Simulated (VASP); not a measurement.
Wanted: the native input for a VASP 6.6.1 run.

* Task: single point
* Functional: PBE
* Dispersion: D3(BJ)
* Potentials or basis: VASP PAW PBE potentials, release 64 (Si, Ge_d)
* Cutoff: 410 eV
* k mesh: 6 × 6 × 1
* Occupations: gaussian, width 0.1 eV
* Spin: no spin polarisation
* Dipole correction: yes
* Further INCAR settings: ALGO = Normal; EDIFF = 1e-06; NBANDS = 46; NELMDL = -8

The structure of SiGe lies in POSCAR:

```
SiGe
1.0
    7.8413033376     -0.0000000001      0.0000000000
   -3.9206516688      6.7907678892      0.0000000000
    0.0000000000      0.0000000000     16.0880094426
Si Ge
4 4
Direct
    0.1666666667      0.3333333333      0.2851819213
    0.1666666667      0.8333333333      0.2851819213
    0.6666666667      0.3333333333      0.2851819213
    0.6666666667      0.8333333333      0.2851819213
    0.3333333333      0.1666666667      0.2486323752
    0.3333333333      0.6666666667      0.2486323752
    0.8333333333      0.1666666667      0.2486323752
    0.8333333333      0.6666666667      0.2486323752
```

One way to write it, as run:

INCAR

```
  PREC = Accurate
  ENCUT = 410
  EDIFF = 1E-6
  ISMEAR = 0
  SIGMA = 0.1
  LREAL = False
  LASPH = True
  NELM = 120
  ALGO = Normal
  ISIF = 2
  LWAVE = False
  LCHARG = False
  LDIPOL = True
  IDIPOL = 3
  DIPOL = 0.5 0.5 0.267
  GGA = PE
  IVDW = 12
  NBANDS = 46
  GGA_COMPAT = False
  NELMDL = -8
```

KPOINTS

```
regular mesh
0
Gamma
  6 6 1
```

Potentials or basis: VASP PAW PBE potentials, release 64 (Si, Ge_d).

Command:

```sh
$ cat potpaw_PBE.64/Si/POTCAR potpaw_PBE.64/Ge_d/POTCAR > POTCAR
$ mpirun -np 1 vasp_std > vasp.out
```

Results of the run:

The largest force is 0.008 eV/Å. The dispersion energy per atom is -0.173 eV.

It took 5.2 min on 1 thread of Intel(R) Xeon(R) Platinum 8488C (Sapphire Rapids) (shared host), peak memory 0.73 GiB.
